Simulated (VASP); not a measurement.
# NaCa2H2 (P6mm) in VASP: relaxation of cell and atoms with PBE

Aim: the relaxation of cell and atoms of NaCa2H2 with PBE.

Everything below comes from runs of VASP 6.6.1. Logs are shortened: lines on timing, memory, paths and dates and some standing lists are left out, and cuts for length are marked.

## 1. The cell of the first run

It takes space group P6mm (No. 183, hexagonal). Conventional cell: a = 4.631 Å, b = 4.631 Å, c = 3.705 Å, α = 90.00°, β = 90.00°, γ = 120.00°. Within 3.5 Å of Na (site symmetry 6mm) lie 6 H at 2.68 Å and 12 Ca at 3.05 to 3.48 Å. Within 2.2 Å of Ca (site symmetry 3m) lie 2 H at 1.58 to 2.13 Å. Within 2.2 Å of H (site symmetry 3m) lie 2 Ca at 1.58 to 2.13 Å.

The cell was generated, and may not be a known phase.

## 2. Relaxation of cell and atoms, PBE

Contents of INCAR:

```
PREC = Accurate ; ENCUT = 1230
EDIFF = 1E-7 ; ISMEAR = 0
SIGMA = 0.1 ; LREAL = F
LASPH = T ; NELM = 120
ALGO = Normal ; ISIF = 3
LWAVE = F ; LCHARG = F
GGA = PE ; IBRION = 2
NSW = 90 ; EDIFFG = -0.04
GGA_COMPAT = F ; NELMIN = 4
```

Contents of KPOINTS:

```
regular mesh
0
Gamma
  6 6 6
```

Contents of POSCAR:

```
NaCa2H2
1.0
    4.6312130500      0.0000000000      0.0000000000
   -2.3156065300      4.0107481500      0.0000000000
    0.0000000000      0.0000000000      3.7054970600
Na Ca H
1 2 2
Direct
    0.0000000000      0.0000000000      0.6483049900
    0.3333333300      0.6666666700      0.0467269100
    0.6666666700      0.3333333300      0.0467269100
    0.3333333300      0.6666666700      0.6211387100
    0.6666666700      0.3333333300      0.6211387100
```

Potentials or basis: VASP PAW PBE potentials, release 64 (Na_sv, Ca_sv, H_h).

Launch:

```sh
> cat potpaw_PBE.64/Na_sv/POTCAR potpaw_PBE.64/Ca_sv/POTCAR potpaw_PBE.64/H_h/POTCAR > POTCAR
> mpirun -np 1 vasp_std > vasp.out
```

OUTCAR:

```text
PREC = Accurate
   ENCUT = 1230
   EDIFF = 1E-7
   ISMEAR = 0
   LREAL = F
   LASPH = T
   NELM = 120
   ISIF = 3
   GGA = PE
   IBRION = 2
   NSW = 90
   EDIFFG = -0.04
   NELMIN = 4

 ion  position               nearest neighbor table
   1  0.000  0.000  0.648-
   2  0.333  0.667  0.047-   4 1.58   3 2.67   3 2.67   3 2.67
   3  0.667  0.333  0.047-   5 1.58   2 2.67   2 2.67   2 2.67
   4  0.333  0.667  0.621-   2 1.58
   5  0.667  0.333  0.621-   3 1.58

  LATTYP: Found a hexagonal cell.
 ALAT       =     4.6312130500
 C/A-ratio  =     0.8001137110

  Lattice vectors:

 A1 = (   4.6312130500,   0.0000000000,   0.0000000000)
 A2 = (  -2.3156065300,   4.0107481500,   0.0000000000)
 A3 = (   0.0000000000,   0.0000000000,   3.7054970600)

Analysis of symmetry for initial positions (statically):
=====================================================================
 Subroutine PRICEL returns:
 Original cell was already a primitive cell.

 Routine SETGRP: Setting up the symmetry group for a
 hexagonal supercell.

 Subroutine GETGRP returns: Found 12 space group operations
 (whereof 12 operations were pure point group operations)
 out of a pool of 24 trial point group operations.

The static configuration has the point symmetry C_6v.

Analysis of symmetry for dynamics (positions and initial velocities):
=====================================================================
 Subroutine PRICEL returns:
 Original cell was already a primitive cell.

 Routine SETGRP: Setting up the symmetry group for a
 hexagonal supercell.

 Subroutine GETGRP returns: Found 12 space group operations
 (whereof 12 operations were pure point group operations)
 out of a pool of 24 trial point group operations.

The dynamic configuration has the point symmetry C_6v.

 Subroutine INISYM returns: Found 12 space group operations
 (whereof 12 operations are pure point group operations),
 and found     1 'primitive' translations

----------------------------------------------------------------------------------------

                                     Primitive cell

  volume of cell :      68.8282

  direct lattice vectors                    reciprocal lattice vectors
     4.631213050  0.000000000  0.000000000     0.215926149  0.124665021  0.000000000
    -2.315606530  4.010748150  0.000000000     0.000000000  0.249330041  0.000000000
     0.000000000  0.000000000  3.705497060     0.000000000  0.000000000  0.269869328

  length of vectors
     4.631213050  4.631213051  3.705497060     0.249330041  0.249330041  0.269869328

  position of ions in fractional coordinates (direct lattice)
     0.000000000  0.000000000  0.648304990
     0.333333330  0.666666670  0.046726910
     0.666666670  0.333333330  0.046726910
     0.333333330  0.666666670  0.621138710
     0.666666670  0.333333330  0.621138710

  ion indices of the primitive-cell ions
   primitive index   ion index
                 1           1
                 2           2
                 3           3
                 4           4
                 5           5

----------------------------------------------------------------------------------------

 KPOINTS: regular mesh

Automatic generation of k-mesh.
 Grid dimensions read from file:
 generate k-points for:    6    6    6

 Generating k-lattice:

  Cartesian coordinates                     Fractional coordinates (reciprocal lattice)
     0.035987692  0.020777503  0.000000000     0.166666667  0.000000000  0.000000000
     0.000000000  0.041555007  0.000000000     0.000000000  0.166666667  0.000000000
     0.000000000  0.000000000  0.044978221     0.000000000  0.000000000  0.166666667

  Length of vectors
     0.041555007  0.041555007  0.044978221

  Shift w.r.t. Gamma in fractional coordinates (k-lattice)
     0.000000000  0.000000000  0.000000000

 Subroutine IBZKPT returns following result:
 ===========================================

 Found     28 irreducible k-points:

 Following reciprocal coordinates:
            Coordinates               Weight
  0.000000  0.000000  0.000000      1.000000
  0.166667  0.000000  0.000000      6.000000
  0.333333  0.000000  0.000000      6.000000
  0.500000  0.000000  0.000000      3.000000
  0.166667  0.166667  0.000000      6.000000
  0.333333  0.166667  0.000000     12.000000
[... 16 lines left out ...]
  0.166667  0.000000  0.500000      6.000000
  0.333333  0.000000  0.500000      6.000000
 [... further k-points ...]
   k-points           NKPTS =     28   k-points in BZ     NKDIM =     28   number of bands    NBANDS=     19
   number of dos      NEDOS =    301   number of ions     NIONS =      5
   total plane-waves  NPLWV = 122472
   dimension x,y,z NGX =    54 NGY =   54 NGZ =   42
   dimension x,y,z NGXF=   108 NGYF=  108 NGZF=   84
   ions per type =               1   2   2
   NGX,Y,Z   is equivalent  to a cutoff of  19.38, 19.38, 18.84 a.u.
   NGXF,Y,Z  is equivalent  to a cutoff of  38.77, 38.77, 37.69 a.u.
 SYSTEM =  unknown system
   PREC   = accura    normal or accurate (medium, high low for compatibility)
   ISTART =      0    job   : 0-new  1-cont  2-samecut
   ICHARG =      2    charge: 1-file 2-atom 10-const
   ISPIN  =      1    spin polarized calculation?
   LNONCOLLINEAR =      F non collinear calculations
   LSORBIT =      F    spin-orbit coupling
   LASPH  =      T    aspherical Exc in radial PAW
   ENCUT  = 1230.0 eV  90.40 Ry    9.51 a.u.  13.24 13.24 10.60*2*pi/ulx,y,z
   NELM   =    120;   NELMIN=  4; NELMDL= -5     # of ELM steps
   EDIFF  = 0.1E-06   stopping-criterion for ELM
   LREAL  =      F    real-space projection
   EDIFFG = -.4E-01   stopping-criterion for IOM
   NSW    =     90    number of steps for IOM
   IBRION =      2    ionic relax: 0-MD 1-quasi-New 2-CG
   NFREE  =      1    steps in history (QN), initial steepest desc. (CG)
   ISIF   =      3    stress and relaxation
   ISYM   =      2    0-nonsym 1-usesym 2-fastsym
   POTIM  = 0.5000    time-step for ionic-motion
   TEBEG  =    0.0;   TEEND  =   0.0 temperature during run
   PSTRESS=    0.0 pullay stress
   NELECT =      31.0000    total number of electrons
   NUPDOWN=      -1.0000    fix difference up-down
   EMIN   =  10.00;   EMAX   =-10.00  energy-range for DOS
   EFERMI =   0.00;   METHOD = LEGACY
   ISMEAR =     0;   SIGMA  =   0.10  broadening in eV -4-tet -1-fermi 0-gaus
   EFERMI_NEDOS =   21; number of points for ismear=-14 and -15
   IALGO  =     38    algorithm
   IMIX   =      4    mixing-type and parameters
     AMIX     =   0.40;   BMIX     =  1.00
     AMIX_MAG =   1.60;   BMIX_MAG =  1.00
  volume/ion in A,a.u.               =      13.77        92.90
  Fermi-wavevector in a.u.,A,eV,Ry     =   1.254892  2.371403 21.425845  1.574755
  Thomas-Fermi vector in A             =   2.388676
   LORBIT       =      0    0 simple, 1 ext, 2 COOP (PROOUT), +10 PAW based schemes
   GGA     = PE    functional components
   LHFCALC =     F    Hartree Fock is set to
   AEXX    =    0.0000 exact exchange contribution
   IVDW    =     0    specifies the selected vdW correction
   LEPSILON=     F    determine dielectric tensor
   LRPA    =     F    only Hartree local field effects (RPA)
 conjugate gradient relaxation of ions
 non-spin polarized calculation
 Gauss-broadening in eV      SIGMA  =   0.10
  energy-cutoff  :     1230.00
  volume of cell :       68.83
 maximum number of plane-waves:      6765
 NGX is ok and might be reduce to    54

--------------------------------------- Ionic step        1  -------------------------------------------

 number of electron      31.0000002 magnetization

 Free energy of the ion-electron system (eV)
  ---------------------------------------------------
  ext. energy  EPLUGINS =         0.00000000
  ---------------------------------------------------
  free energy    TOTEN  =        -6.32855244 eV

  energy without entropy =       -6.31629823  energy(sigma->0) =       -6.32242533

 E-fermi :   4.5489     XC(G=0):  -9.5450

 val. band max:        4.5354888278   @ k =   0.3333   0.0000   0.0000
 cond. band min:       4.5490148932   @ k =   0.1667   0.0000   0.5000
 fundamental gap:      0.0135260654
 Fermi energy:         4.5488735785

 k-point     1 :       0.0000    0.0000    0.0000
  band No.  band energies     occupation
      1     -47.9730      2.00000
      2     -36.9707      2.00000
      3     -36.4421      2.00000
      4     -19.9504      2.00000
      5     -19.9504      2.00000
      6     -19.8629      2.00000
[... 505 lines left out ...]
      6     -19.8946      2.00000
[... 11 lines left out ...]
     18       4.9898      0.00000
     19       5.8394      0.00000

 [... further k-points ...]

------------------------ aborting loop because EDIFF is reached ----------------------------------------

  FORCE on cell =-STRESS in cart. coord.  units (eV):
  Direction    XX          YY          ZZ          XY          YZ          ZX
  --------------------------------------------------------------------------------------
  -------------------------------------------------------------------------------------
  Total        8.3206566      8.3206566     20.4394514     -0.0000000     -0.0000000      0.0000000
  in kB      193.6874835    193.6874834    475.7876800     -0.0000002     -0.0000000      0.0000000
  external PRESSURE =     287.7208823 kB  Pullay stress =       0.0000000 kB
[... 98 lines left out ...]
  FREE ENERGIE OF THE ION-ELECTRON SYSTEM (eV)
  ---------------------------------------------------
  free  energy   TOTEN  =        -9.5476016371 eV

  energy  without entropy=       -9.5300484381  energy(sigma->0) =       -9.53882504

[... ionic steps 4 to 7 ...]

--------------------------------------- Ionic step        8  -------------------------------------------

 number of electron      31.0000006 magnetization

------------------------ aborting loop because EDIFF is reached ----------------------------------------
[... 73 lines left out ...]
--------------------------------------- Ionic step       10  -------------------------------------------

 number of electron      31.0000014 magnetization

 Free energy of the ion-electron system (eV)
  ---------------------------------------------------
  ext. energy  EPLUGINS =         0.00000000
  ---------------------------------------------------
  free energy    TOTEN  =       -11.21466932 eV

  energy without entropy =      -11.19912471  energy(sigma->0) =      -11.20689701

 E-fermi :   0.9915     XC(G=0):  -6.9260

 val. band max:        0.9473082386   @ k =   0.3333   0.3333   0.5000
 cond. band min:       1.0007010968   @ k =   0.3333   0.3333   0.1667
 fundamental gap:      0.0533928582
 Fermi energy:         0.9915393918

 k-point     1 :       0.0000    0.0000    0.0000
  band No.  band energies     occupation
      1     -52.0143      2.00000
      2     -40.9212      2.00000
      3     -40.9043      2.00000
      4     -23.9410      2.00000
      5     -23.9410      2.00000
      6     -23.9069      2.00000
[... 505 lines left out ...]
      6     -23.9118      2.00000
[... 11 lines left out ...]
     18       1.7177      0.00000
     19       2.1705      0.00000

 [... further k-points ...]

------------------------ aborting loop because EDIFF is reached ----------------------------------------

  FORCE on cell =-STRESS in cart. coord.  units (eV):
  Direction    XX          YY          ZZ          XY          YZ          ZX
  --------------------------------------------------------------------------------------
  -------------------------------------------------------------------------------------
  Total        0.1089698      0.1089698      0.1055543     -0.0000000     -0.0000000      0.0000000
  in kB        1.1973096      1.1973096      1.1597812     -0.0000000     -0.0000000      0.0000000
  external PRESSURE =       1.1848001 kB  Pullay stress =       0.0000000 kB
[... 20 lines left out ...]
  FREE ENERGIE OF THE ION-ELECTRON SYSTEM (eV)
  ---------------------------------------------------
  free  energy   TOTEN  =       -11.2146693180 eV

  energy  without entropy=      -11.1991247064  energy(sigma->0) =      -11.20689701

 reached required accuracy - stopping structural energy minimisation
```

Wall time 9.9 min (1 thread of Intel Xeon 6975P-C (Granite Rapids), shared host); peak memory 0.46 GiB.

Results:

```yaml
Free_energy: -11.2147 eV
Relaxed_volume: 29.16 Å³/atom
Relaxed_cell: a = 6.331 Å, b = 6.331 Å, c = 4.201 Å, α = 90.00°, β = 90.00°, γ = 120.00°
Space_group_after_relaxing_to_0.1_Å: P6mm (No. 183)
Energy_gained_by_relaxing: 977.2 meV/atom
Ionic_steps: 10
Pressure_after_relaxing: 0.1 GPa
Largest_force_after_relaxing: 0.031 eV/Å
Band_gap_on_the_k_mesh: zero (an odd number of electrons rules out a gap without spin polarisation)
```

Forces in eV/Å, atoms in the order of the input:
```
Na   0.000  0.000 -0.031
Ca   0.000  0.000  0.003
Ca   0.000  0.000  0.003
H    0.000  0.000  0.013
H    0.000  0.000  0.013
```

Step by step:
```csv
step,energy change (eV),largest force (eV/Å),pressure (GPa),volume (Å³)
1,0.0000,5.8995,28.77,68.83
2,-3.1600,1.7150,6.92,96.16
3,-3.2190,1.1605,8.45,88.22
4,-3.2170,1.4377,7.64,91.48
5,-3.9162,0.6339,3.39,106.34
6,-4.2449,0.1434,0.23,125.80
7,-4.2685,0.0952,-0.44,132.55
8,-4.6407,0.0690,-0.32,137.24
9,-4.8682,0.2998,0.45,142.61
10,-4.8861,0.0307,0.12,145.82
```

Final structure:
```xyz
5
Lattice="6.3311 0.0000 0.0000 -3.1656 5.4829 0.0000 0.0000 0.0000 4.2007" Properties=species:S:1:pos:R:3 pbc="T T T"
Na   -3.1656    5.4829    2.5773
Ca    0.0000    3.6553    0.3899
Ca    3.1656    1.8276    0.3899
H     0.0000    3.6553    2.4886
H     3.1656    1.8276    2.4886
```

Levels at points of the mesh, in eV from the Fermi level:
```
           k point  band 13  band 14  band 15  band 16  band 17  band 18
(0.00, 0.00, 0.00)    -4.95    -3.51    -1.39     0.62     0.62     0.90
(0.50, 0.00, 0.00)    -4.43    -4.01    -1.39    -0.30     0.39     0.73
(0.00, 0.00, 0.50)    -3.41    -2.05    -1.56     1.10     1.10     1.53
(0.50, 0.00, 0.50)    -2.99    -2.60    -0.32    -0.06     0.49     0.64
```

Caveat: the volume moved by over 15 % at a fixed basis, so the end points are rough.

The gap in the log of VASP goes by the Fermi energy; the results here count the filled bands.